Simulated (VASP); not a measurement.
## InP: relaxation of the atoms with PBEsol

The system is InP.

```xyz
2
Lattice="0.0000 3.0332 2.8560 3.0332 0.0000 2.8560 3.0332 3.0332 0.0000" Properties=species:S:1:pos:R:3 pbc="T T T"
In    0.0000    0.0000    0.0000
P     1.5166    1.5166    1.4280
```

This cell differs from its parent crystal: strained cell.

```json
{
  "Program": "VASP 6.6.1",
  "Task": "relaxation of the atoms",
  "Functional": "PBEsol",
  "Potentials or basis": "VASP PAW PBE potentials, release 64 (In_d, P)",
  "Cutoff": "450 eV",
  "k mesh": "10 × 10 × 10",
  "Occupations": "gaussian, width 0.02 eV",
  "Spin": "no spin polarisation",
  "Dipole correction": "no",
  "Further INCAR settings": "ALGO = Normal; EDIFF = 1e-07; IBRION = 2; EDIFFG = -0.002; NSW = 60"
}
```

- Pressure after relaxing: -2.2 GPa
- Band gap on the k mesh: 0.20 eV

Stress tensor (GPa, compression positive):
```
-2.93  0.00  0.00
 0.00 -2.93  0.00
 0.00  0.00 -0.64
```

Final structure:
```xyz
2
Lattice="0.0000 3.0332 2.8560 3.0332 0.0000 2.8560 3.0332 3.0332 0.0000" Properties=species:S:1:pos:R:3 pbc="T T T"
In    0.0000    0.0000    0.0000
P     1.5166    1.5166    1.4280
```

Levels at points of the mesh, in eV from the valence-band top:
```tsv
k point	band 6	band 7	band 8	band 9	band 10	band 11	band 12	band 13
(0.00, 0.00, 0.00)	-11.42	-0.25	-0.25	0.00	0.20	3.81	3.90	3.90
(0.50, 0.00, 0.00)	-9.81	-5.73	-1.27	-0.91	1.09	4.37	4.82	6.72
(0.50, 0.50, 0.00)	-9.07	-5.55	-2.58	-2.58	1.35	1.65	9.01	9.04
(0.50, 0.00, 0.50)	-9.26	-5.91	-2.27	-2.24	1.65	2.18	8.45	8.78
```

Run time: 100 s on 1 thread of Intel Xeon 8259CL, on a shared host, peak memory 0.21 GiB.

Caveat: the cell differs from its parent crystal (strained cell); semilocal functionals underestimate gaps, and a narrow one can read as zero; the PAW data sets were made with another functional, which shifts forces and pressure a little; spin-orbit coupling is left out, which moves the levels of the heavy elements.
